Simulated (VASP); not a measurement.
# KCl (Pm-3m) in VASP: a series of runs

KCl is run at these levels: r2SCAN, r2SCAN+D4; tasks: single point.

Everything below comes from runs of VASP 6.6.1. Logs are shortened: lines on timing, memory, paths and dates and some standing lists are left out, and cuts for length are marked.

### 1 The cell of the first run

The structure is cubic, space group Pm-3m (No. 221). The conventional cell has a = 3.771 Å, b = 3.771 Å, c = 3.771 Å, α = 90.00°, β = 90.00°, γ = 90.00°. Within 4.3 Å of K (site symmetry m-3m) lie 8 Cl at 3.27 Å and 6 K at 3.77 Å. Within 4.3 Å of Cl (site symmetry m-3m) lie 8 K at 3.27 Å and 6 Cl at 3.77 Å.

### 2 Single point, r2SCAN

Contents of POSCAR:

```
KCl
1.0
    3.7708086043      0.0000000000      0.0000000000
    0.0000000000      3.7708086043      0.0000000000
    0.0000000000      0.0000000000      3.7708086043
K Cl
1 1
Direct
    0.0000000000      0.0000000000      0.0000000000
    0.5000000000      0.5000000000      0.5000000000
```

Contents of INCAR.step1:

```
PREC = Accurate ; ENCUT = 550
ISMEAR = -1 ; SIGMA = 0.5
LREAL = F ; LASPH = T
NELM = 120 ; NBANDS = 15
GGA = PE ; ALGO = Normal
EDIFF = 1E-5 ; LWAVE = T
LCHARG = F ; GGA_COMPAT = F
```

Contents of INCAR.step2:

```
PREC = Accurate ; ENCUT = 550
EDIFF = 1E-6 ; ISMEAR = -1
SIGMA = 0.5 ; LREAL = F
LASPH = T ; NELM = 120
ALGO = Normal ; ISIF = 2
LWAVE = F ; LCHARG = T
METAGGA = R2SCAN ; LMIXTAU = T
LELF = T ; LVHAR = T
NBANDS = 15 ; ISTART = 1
GGA_COMPAT = F
```

Contents of KPOINTS:

```
Automatic mesh
0
Gamma
  6 6 6
```

Potentials or basis: VASP PAW PBE potentials, release 64 (K_sv, Cl).

Run with:

```
> cat potpaw_PBE.64/K_sv/POTCAR potpaw_PBE.64/Cl/POTCAR > POTCAR
> cp INCAR.step1 INCAR
> mpirun -np 1 vasp_std > vasp.out
> cp INCAR.step2 INCAR
> mpirun -np 1 vasp_std > vasp.out
```

OUTCAR:

```text
PREC = Accurate
   ENCUT = 550
   EDIFF = 1E-6
   ISMEAR = -1
   LREAL = F
   LASPH = T
   NELM = 120
   ISIF = 2
   METAGGA = R2SCAN
   ISTART = 1

 ion  position               nearest neighbor table
   1  0.000  0.000  0.000-
   2  0.500  0.500  0.500-

  LATTYP: Found a simple cubic cell.
 ALAT       =     3.7708086043

  Lattice vectors:

 A1 = (   3.7708086043,   0.0000000000,   0.0000000000)
 A2 = (   0.0000000000,   3.7708086043,   0.0000000000)
 A3 = (   0.0000000000,   0.0000000000,   3.7708086043)

Analysis of symmetry for initial positions (statically):
=====================================================================
 Subroutine PRICEL returns:
 Original cell was already a primitive cell.

 Routine SETGRP: Setting up the symmetry group for a
 simple cubic supercell.

 Subroutine GETGRP returns: Found 48 space group operations
 (whereof 48 operations were pure point group operations)
 out of a pool of 48 trial point group operations.

The static configuration has the point symmetry O_h .

Analysis of symmetry for dynamics (positions and initial velocities):
=====================================================================
 Subroutine PRICEL returns:
 Original cell was already a primitive cell.

 Routine SETGRP: Setting up the symmetry group for a
 simple cubic supercell.

 Subroutine GETGRP returns: Found 48 space group operations
 (whereof 48 operations were pure point group operations)
 out of a pool of 48 trial point group operations.

The dynamic configuration has the point symmetry O_h .

 Subroutine INISYM returns: Found 48 space group operations
 (whereof 48 operations are pure point group operations),
 and found     1 'primitive' translations

----------------------------------------------------------------------------------------

                                     Primitive cell

  volume of cell :      53.6171

  direct lattice vectors                    reciprocal lattice vectors
     3.770808604  0.000000000  0.000000000     0.265195109  0.000000000  0.000000000
     0.000000000  3.770808604  0.000000000     0.000000000  0.265195109  0.000000000
     0.000000000  0.000000000  3.770808604     0.000000000  0.000000000  0.265195109

  length of vectors
     3.770808604  3.770808604  3.770808604     0.265195109  0.265195109  0.265195109

  position of ions in fractional coordinates (direct lattice)
     0.000000000  0.000000000  0.000000000
     0.500000000  0.500000000  0.500000000

  ion indices of the primitive-cell ions
   primitive index   ion index
                 1           1
                 2           2

----------------------------------------------------------------------------------------

 KPOINTS: Automatic mesh

Automatic generation of k-mesh.
 Grid dimensions read from file:
 generate k-points for:    6    6    6

 Generating k-lattice:

  Cartesian coordinates                     Fractional coordinates (reciprocal lattice)
     0.044199185  0.000000000  0.000000000     0.166666667  0.000000000  0.000000000
     0.000000000  0.044199185  0.000000000     0.000000000  0.166666667  0.000000000
     0.000000000  0.000000000  0.044199185     0.000000000  0.000000000  0.166666667

  Length of vectors
     0.044199185  0.044199185  0.044199185

  Shift w.r.t. Gamma in fractional coordinates (k-lattice)
     0.000000000  0.000000000  0.000000000

 Subroutine IBZKPT returns following result:
 ===========================================

 Found     20 irreducible k-points:

 Following reciprocal coordinates:
            Coordinates               Weight
  0.000000  0.000000  0.000000      1.000000
  0.166667  0.000000  0.000000      6.000000
  0.333333  0.000000  0.000000      6.000000
  0.500000  0.000000  0.000000      3.000000
  0.166667  0.166667  0.000000     12.000000
  0.333333  0.166667  0.000000     24.000000
[... 12 lines left out ...]
  0.500000  0.500000  0.333333      6.000000
  0.500000  0.500000  0.500000      1.000000
   k-points           NKPTS =     20   k-points in BZ     NKDIM =     20   number of bands    NBANDS=     15
   number of dos      NEDOS =    301   number of ions     NIONS =      2
   total plane-waves  NPLWV =  27000
   dimension x,y,z NGX =    30 NGY =   30 NGZ =   30
   dimension x,y,z NGXF=    60 NGYF=   60 NGZF=   60
   ions per type =               1   1
   NGX,Y,Z   is equivalent  to a cutoff of  13.23, 13.23, 13.23 a.u.
   NGXF,Y,Z  is equivalent  to a cutoff of  26.45, 26.45, 26.45 a.u.
 SYSTEM =  unknown system
   PREC   = accura    normal or accurate (medium, high low for compatibility)
   ISTART =      1    job   : 0-new  1-cont  2-samecut
   ICHARG =      0    charge: 1-file 2-atom 10-const
   ISPIN  =      1    spin polarized calculation?
   LNONCOLLINEAR =      F non collinear calculations
   LSORBIT =      F    spin-orbit coupling
   LASPH  =      T    aspherical Exc in radial PAW
   ENCUT  =  550.0 eV  40.42 Ry    6.36 a.u.   7.21  7.21  7.21*2*pi/ulx,y,z
   NELM   =    120;   NELMIN=  2; NELMDL=  0     # of ELM steps
   EDIFF  = 0.1E-05   stopping-criterion for ELM
   LREAL  =      F    real-space projection
   EDIFFG = 0.1E-04   stopping-criterion for IOM
   NSW    =      0    number of steps for IOM
   IBRION =     -1    ionic relax: 0-MD 1-quasi-New 2-CG
   NFREE  =      0    steps in history (QN), initial steepest desc. (CG)
   ISIF   =      2    stress and relaxation
   ISYM   =      2    0-nonsym 1-usesym 2-fastsym
   POTIM  = 0.5000    time-step for ionic-motion
   TEBEG  =    0.0;   TEEND  =   0.0 temperature during run
   PSTRESS=    0.0 pullay stress
   NELECT =      16.0000    total number of electrons
   NUPDOWN=      -1.0000    fix difference up-down
   EMIN   =  10.00;   EMAX   =-10.00  energy-range for DOS
   EFERMI =   0.00;   METHOD = LEGACY
   ISMEAR =    -1;   SIGMA  =   0.50  broadening in eV -4-tet -1-fermi 0-gaus
   EFERMI_NEDOS =   21; number of points for ismear=-14 and -15
   IALGO  =     38    algorithm
   IMIX   =      4    mixing-type and parameters
     AMIX     =   0.40;   BMIX     =  1.00
     AMIX_MAG =   1.60;   BMIX_MAG =  1.00
  volume/ion in A,a.u.               =      26.81       180.91
  Fermi-wavevector in a.u.,A,eV,Ry     =   1.093991  2.067343 16.283668  1.196816
  Thomas-Fermi vector in A             =   2.230287
   LORBIT       =      0    0 simple, 1 ext, 2 COOP (PROOUT), +10 PAW based schemes
   METAGGA = R2SCAN    functional components
   LHFCALC =     F    Hartree Fock is set to
   AEXX    =    0.0000 exact exchange contribution
   IVDW    =     0    specifies the selected vdW correction
   LEPSILON=     F    determine dielectric tensor
   LRPA    =     F    only Hartree local field effects (RPA)
 non-spin polarized calculation
  energy-cutoff  :      550.00
  volume of cell :       53.62
 maximum number of plane-waves:      1596
 NGX is ok and might be reduce to    30

 number of electron      15.9999999 magnetization

 Free energy of the ion-electron system (eV)
  ---------------------------------------------------
  ext. energy  EPLUGINS =         0.00000000
  ---------------------------------------------------
  free energy    TOTEN  =       -16.40926681 eV

  energy without entropy =      -16.39938258  energy(sigma->0) =      -16.40432469

 E-fermi :   2.6749     XC(G=0):  -8.7357

 val. band max:       -0.9599498221   @ k =   0.5000   0.5000   0.0000
 cond. band min:       4.8491352890   @ k =   0.0000   0.0000   0.0000
 fundamental gap:      5.8090851111
 Fermi energy:         2.6748574527

 k-point     1 :       0.0000    0.0000    0.0000
  band No.  band energies     occupation
      1     -30.0416      2.00000
      2     -14.1942      2.00000
      3     -12.6505      2.00000
      4     -12.6505      2.00000
      5     -12.6505      2.00000
      6      -1.1760      1.99910
      7      -1.1760      1.99910
      8      -1.1760      1.99910
      9       4.8491      0.02552
     10       6.1334      0.00198
     11       6.1334      0.00198
     12      10.6455      0.00000
     13      10.6455      0.00000
     14      10.6455      0.00000
     15      13.6562      0.00000

 k-point     2 :       0.1667    0.0000    0.0000
  band No.  band energies     occupation
      1     -30.0358      2.00000
      2     -14.2305      2.00000
      3     -12.6414      2.00000
      4     -12.6414      2.00000
      5     -12.6224      2.00000
      6      -1.6849      1.99967
      7      -1.1797      1.99910
      8      -1.1797      1.99910
      9       5.4825      0.00726
     10       6.3748      0.00122
     11       6.7475      0.00058
     12      10.5487      0.00000
     13      10.5487      0.00000
     14      10.7893      0.00000
     15      12.6203      0.00000

 k-point     3 :       0.3333    0.0000    0.0000
  band No.  band energies     occupation
      1     -30.0241      2.00000
      2     -14.3079      2.00000
      3     -12.6231      2.00000
      4     -12.6231      2.00000
      5     -12.5546      2.00000
      6      -2.5088      1.99994
      7      -1.1883      1.99912
      8      -1.1883      1.99912
      9       6.8011      0.00052
     10       7.0356      0.00033
     11       7.9658      0.00005
     12      10.4875      0.00000
     13      10.4875      0.00000
     14      10.8658      0.00000
     15      11.1260      0.00000

 k-point     4 :       0.5000    0.0000    0.0000
  band No.  band energies     occupation
      1     -30.0182      2.00000
      2     -14.3485      2.00000
      3     -12.6138      2.00000
      4     -12.6138      2.00000
      5     -12.5155      2.00000
      6      -2.8622      1.99997
      7      -1.1931      1.99913
      8      -1.1931      1.99913
      9       7.5990      0.00011
     10       7.7771      0.00007
     11       8.3620      0.00002
     12       9.8778      0.00000
     13      10.5606      0.00000
     14      10.5606      0.00000
     15      11.3306      0.00000
[... 235 lines left out ...]
 k-point    18 :       0.5000    0.3333    0.3333
  band No.  band energies     occupation
      1     -29.9868      2.00000
      2     -13.8385      2.00000
      3     -12.8319      2.00000
      4     -12.8025      2.00000
      5     -12.7866      2.00000
      6      -2.3817      1.99992
      7      -2.1462      1.99987
      8      -2.0136      1.99983
      9       7.7150      0.00008
     10       8.2545      0.00003
     11       8.5085      0.00002
     12       9.8170      0.00000
     13       9.8352      0.00000
     14      10.2028      0.00000
     15      12.4703      0.00000

 k-point    19 :       0.5000    0.5000    0.3333
  band No.  band energies     occupation
      1     -29.9816      2.00000
      2     -13.7632      2.00000
      3     -12.8594      2.00000
      4     -12.8594      2.00000
      5     -12.7804      2.00000
      6      -2.3739      1.99992
      7      -2.3739      1.99992
      8      -2.1001      1.99986
      9       7.7393      0.00008
     10       8.6513      0.00001
     11       8.6513      0.00001
     12       9.3210      0.00000
     13      10.4452      0.00000
     14      10.4452      0.00000
     15      12.3108      0.00000

 k-point    20 :       0.5000    0.5000    0.5000
  band No.  band energies     occupation
      1     -29.9765      2.00000
      2     -13.7205      2.00000
      3     -12.8431      2.00000
      4     -12.8431      2.00000
      5     -12.8431      2.00000
      6      -2.4139      1.99992
      7      -2.4139      1.99992
      8      -2.4139      1.99992
      9       8.7118      0.00001
     10       8.7118      0.00001
     11       8.7118      0.00001
     12      10.0048      0.00000
     13      10.0048      0.00000
     14      10.0048      0.00000
     15      12.3407      0.00000

------------------------ aborting loop because EDIFF is reached ----------------------------------------

  FORCE on cell =-STRESS in cart. coord.  units (eV):
  Direction    XX          YY          ZZ          XY          YZ          ZX
  --------------------------------------------------------------------------------------
  -------------------------------------------------------------------------------------
  Total        0.0021667      0.0021667      0.0021667     -0.0000000     -0.0000000     -0.0000000
  in kB        0.0647439      0.0647439      0.0647439     -0.0000000     -0.0000000     -0.0000000
  external PRESSURE =       0.0647439 kB  Pullay stress =       0.0000000 kB

 VOLUME and BASIS-vectors are now :
 -----------------------------------------------------------------------------
  energy-cutoff  :      550.00
  volume of cell :       53.62
      direct lattice vectors                 reciprocal lattice vectors
     3.770808604  0.000000000  0.000000000     0.265195109  0.000000000  0.000000000
     0.000000000  3.770808604  0.000000000     0.000000000  0.265195109  0.000000000
     0.000000000  0.000000000  3.770808604     0.000000000  0.000000000  0.265195109

 POSITION                                       TOTAL-FORCE (eV/Angst)
 -----------------------------------------------------------------------------------
      0.00000      0.00000      0.00000         0.000000      0.000000      0.000000
      1.88540      1.88540      1.88540         0.000000      0.000000      0.000000
 -----------------------------------------------------------------------------------
    total drift:                               -0.000000      0.000000     -0.000000

  FREE ENERGIE OF THE ION-ELECTRON SYSTEM (eV)
  ---------------------------------------------------
  free  energy   TOTEN  =       -16.4092668131 eV

  energy  without entropy=      -16.3993825756  energy(sigma->0) =      -16.40432469
```

Run time: 59 s. Hardware: 1 thread of AMD EPYC 7R13 (Zen 3), shared host; peak memory 0.14 GiB.

What came out:

| Item | Value |
| --- | --- |
| Free energy | -16.4093 eV |
| Pressure | 0.0 GPa |
| Band gap on the k mesh | 5.81 eV (least direct gap 6.03 eV) |

Caveat: so wide a smearing shifts energies and pressures; the PAW data sets were made with another functional, which shifts forces and pressure a little. A k mesh can miss the band edges.

### 3 Single point, r2SCAN

POSCAR is that of step 2.

Contents of INCAR.step1:

```
PREC = Accurate
ENCUT = 550
ISMEAR = -1
SIGMA = 0.2
LREAL = False
LASPH = True
NELM = 120
NBANDS = 15
GGA = PE
ALGO = Normal
EDIFF = 1E-5
LWAVE = True
LCHARG = False
GGA_COMPAT = False
```

Contents of INCAR.step2:

```
PREC = Accurate
ENCUT = 550
EDIFF = 1E-6
ISMEAR = -1
SIGMA = 0.2
LREAL = False
LASPH = True
NELM = 120
ALGO = Normal
ISIF = 2
LWAVE = False
LCHARG = False
METAGGA = R2SCAN
LMIXTAU = True
NBANDS = 15
ISTART = 1
GGA_COMPAT = False
```

Contents of KPOINTS:

```
regular mesh
0
Gamma
  6 6 6
```

Potentials or basis: VASP PAW PBE potentials, release 64 (K_sv, Cl).

Run with:

```
> cat potpaw_PBE.64/K_sv/POTCAR potpaw_PBE.64/Cl/POTCAR > POTCAR
> cp INCAR.step1 INCAR
> mpirun -np 1 vasp_std > vasp.out
> cp INCAR.step2 INCAR
> mpirun -np 1 vasp_std > vasp.out
```

Wall time 72 s (1 thread of AMD EPYC 7R13 (Zen 3), shared host); peak memory 0.14 GiB.

Results (log left out):

* Free energy: -16.4081 eV
* Pressure: 0.0 GPa
* Band gap on the k mesh: 5.81 eV (least direct gap 6.03 eV)

Levels at points of the mesh, in eV from the valence-band top:
| k point | band 4 | band 5 | band 6 | band 7 | band 8 | band 9 | band 10 | band 11 | band 12 | band 13 |
| --- | --- | --- | --- | --- | --- | --- | --- | --- | --- | --- |
| (0.00, 0.00, 0.00) | -11.69 | -11.69 | -0.22 | -0.22 | -0.22 | 5.81 | 7.09 | 7.09 | 11.60 | 11.60 |
| (0.50, 0.00, 0.00) | -11.66 | -11.56 | -1.90 | -0.23 | -0.23 | 8.56 | 8.74 | 9.32 | 10.84 | 11.52 |
| (0.50, 0.50, 0.00) | -11.95 | -11.63 | -1.30 | -1.30 | 0.00 | 6.86 | 8.09 | 9.73 | 9.73 | 12.69 |
| (0.50, 0.50, 0.50) | -11.89 | -11.89 | -1.45 | -1.45 | -1.45 | 9.67 | 9.67 | 9.67 | 10.96 | 10.96 |

Caveat: the PAW data sets were made with another functional, which shifts forces and pressure a little. r2SCAN opens gaps a little over a GGA but as a rule still falls short of measured ones.

(Continued in part 2 of 2.)
